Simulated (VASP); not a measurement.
# GdOs3: single point with PBE

Crystal: GdOs3.

```
CELL_PARAMETERS angstrom
4.06548 0.02033 0.00000
0.02033 4.06548 0.00000
0.00000 0.00000 4.06548
ATOMIC_POSITIONS crystal
Gd 0.00000 0.00000 0.00000
Os 0.00000 0.50000 0.50000
Os 0.50000 0.50000 0.00000
Os 0.50000 0.00000 0.50000
```

* Program: VASP 6.6.1
* Task: single point
* Functional: PBE
* Potentials or basis: VASP PAW PBE potentials, release 64 (Gd, Os)
* Cutoff: 520 eV
* k mesh: 8 × 8 × 8
* Occupations: gaussian, width 0.05 eV
* Spin: collinear spin, ferromagnetic start
* Starting moments: [7.49, 0.0, 0.0, 0.0] μB

```
Pressure                                              : 0.3 GPa
Net moment                                            : 5.96 μB per cell
Site moments                                          : Gd +6.68; Os -0.32 μB
Valence electrons inside the program's atomic spheres : Gd 15.49; Os 7.13
```

Stress tensor (GPa, compression positive):
```
 0.29 -0.88  0.00
-0.88  0.29  0.00
 0.00  0.00  0.26
```

Levels at points of the mesh, in eV from the Fermi level:
Spin up:
```tsv
k point	band 20	band 21	band 22	band 23	band 24	band 25	band 26	band 27	band 28	band 29
(0.00, 0.00, 0.00)	-1.12	-1.05	1.02	1.02	2.33	2.84	2.84	2.84	3.70	3.72
(0.50, 0.00, 0.00)	-1.98	-1.98	-0.81	-0.76	0.00	0.23	0.23	1.38	2.84	3.05
(0.50, 0.50, 0.00)	-1.85	-1.81	-1.58	-0.68	-0.66	-0.46	-0.33	0.32	0.67	4.01
(0.00, 0.00, 0.50)	-2.01	-1.96	-0.81	-0.76	0.00	0.19	0.27	1.38	2.84	3.00
(0.50, 0.00, 0.50)	-1.83	-1.83	-1.58	-0.67	-0.66	-0.40	-0.40	0.33	0.66	4.13
(0.50, 0.50, 0.50)	-1.28	-1.21	-0.49	-0.48	0.10	2.24	2.29	2.30	2.34	2.35
```
Spin down:
```tsv
k point	band 15	band 16	band 17	band 18	band 19	band 20	band 21	band 22	band 23	band 24
(0.00, 0.00, 0.00)	0.75	0.75	2.11	2.21	2.22	2.22	2.33	2.33	2.33	2.47
(0.50, 0.00, 0.00)	-1.16	-1.02	-0.72	-0.31	-0.31	1.00	2.60	2.60	2.63	2.68
(0.50, 0.50, 0.00)	-1.76	-0.92	-0.86	-0.79	-0.40	-0.29	0.18	2.48	2.49	2.60
(0.00, 0.00, 0.50)	-1.16	-1.02	-0.72	-0.35	-0.26	1.00	2.60	2.60	2.63	2.67
(0.50, 0.00, 0.50)	-1.76	-0.86	-0.85	-0.85	-0.40	-0.29	0.18	2.49	2.49	2.60
(0.50, 0.50, 0.50)	-0.64	-0.64	-0.21	2.06	2.08	2.10	2.11	2.16	2.20	2.44
```

It took 17 min on 1 thread of Intel Xeon 8259CL, with other jobs on the host, peak memory 0.45 GiB.

Caveat: spin-orbit coupling is left out, which moves the levels of the heavy elements; semilocal functionals describe open f shells poorly, which spoils levels, moments and volumes. The state reached can hang on the start; a lower one may exist.
